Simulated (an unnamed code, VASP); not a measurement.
**MnSi: VASP beside the unnamed code**

Contents of INCAR:

```
SYSTEM = MnSi
PREC = Accurate
ENCUT = 520
EDIFF = 1E-6
ISMEAR = -1
SIGMA = 0.05
LREAL = .False.
LASPH = .True.
NELM = 150
ALGO = Normal
ISIF = 2
LWAVE = .False.
LCHARG = .False.
ISPIN = 2
MAGMOM = 3.5 3.5 3.5 3.5 0 0 0 0
LORBIT = 11
LMAXMIX = 4
GGA = PS
IBRION = 2
NSW = 80
EDIFFG = -0.015
KPAR = 4
```

The input KPOINTS:

```
regular mesh
0
Gamma
  7 7 7
  0 0 0
```

The input POSCAR:

```
MnSi
1.0
    4.5174755904      0.0000000000      0.0000000000
    0.0000000000      4.5174755904      0.0000000000
    0.0000000000      0.0000000000      4.5174755904
Mn Si
4 4
Direct
    0.1354792600      0.1354792600      0.1354792600
    0.3645207400      0.8645207400      0.6354792600
    0.6354792600      0.3645207400      0.8645207400
    0.8645207400      0.6354792600      0.3645207400
    0.8446935049      0.8446935049      0.8446935049
    0.6553064951      0.1553064951      0.3446935049
    0.3446935049      0.6553064951      0.1553064951
    0.1553064951      0.3446935049      0.6553064951
```

Input for the unnamed code:

```yaml
crystal:
  lattice:
    - [4.5174755904, 0.0, 0.0]
    - [0.0, 4.5174755904, 0.0]
    - [0.0, 0.0, 4.5174755904]
  atoms:
    - { symbol: Mn, position: [0.13547926, 0.13547926, 0.13547926], spin: 3.5 }
    - { symbol: Mn, position: [0.36452074, 0.86452074, 0.63547926], spin: 3.5 }
    - { symbol: Mn, position: [0.63547926, 0.36452074, 0.86452074], spin: 3.5 }
    - { symbol: Mn, position: [0.86452074, 0.63547926, 0.36452074], spin: 3.5 }
    - { symbol: Si, position: [0.8446935049, 0.8446935049, 0.8446935049] }
    - { symbol: Si, position: [0.6553064951, 0.1553064951, 0.3446935049] }
    - { symbol: Si, position: [0.3446935049, 0.6553064951, 0.1553064951] }
    - { symbol: Si, position: [0.1553064951, 0.3446935049, 0.6553064951] }
magnetization:
  spin_polarized: true
kpoints:
  mp_grid: { grid: [7, 7, 7] }
scf:
  occupations: { method: fermi_dirac, width: 0.05 }
hamiltonian:
  xc: pbesol
  pseudopotentials: { kind: paw }
output:
  forces: true
  stress: true
  populations: true
  efg: { quadrupole_moments_barn: { Mn: 0.33 }, contact_densities: true }
  write_density: true
  write_potential: true
  elf: true
  volumetric_format: npy
relax:
  f_tol: 0.015
  max_steps: 60
```

Alike in both runs: task relaxation of the atoms; functional PBEsol; k mesh 7 × 7 × 7; occupations fermi-dirac, width 0.05 eV; collinear spin.

|  | VASP | unnamed code |
| --- | --- | --- |
| version | VASP 6.6.1 | unnamed code |
| potentials or method | VASP PAW PBE potentials, release 64 (Mn_pv, Si) | plane-wave PAW, scalar-relativistic |
| plane-wave cutoff (eV) | 520 | 420 |
| valence electrons in the cell | 68 | 76 |

The unnamed code gave:

| Item | Value |
| --- | --- |
| net moment per atom (μB) | 0.48 |
| size of the moment on the site where the two differ most (μB) | 0.96 |

Task: Which values does VASP return?

Result: net moment per atom (μB): 0.48; size of the moment on the site where the two differ most (μB): 1.01.

VASP's potentials were made for PBE, not for PBEsol. Site moments also hang on the region over which each program counts them. VASP's potentials hold 68 valence electrons a cell and the unnamed code's 76, so a difference there can come from the potentials and not from the codes. The unnamed code's warnings: stress scf threshold loose.

How long it took:

- unnamed code: 54 s of wall time on 2 threads of an Arm Neoverse V1, started by `dft run input.yaml --threads 2 --pin off --max-ram 5120MiB --backend cpu --events-out ev --progress --plain --runs-dir out`.

Each run was timed once on a shared host, so it is rough. The unnamed code's time covers its whole relaxation, of 3 steps. The unnamed code was a development build. These times show the scale of the cost.
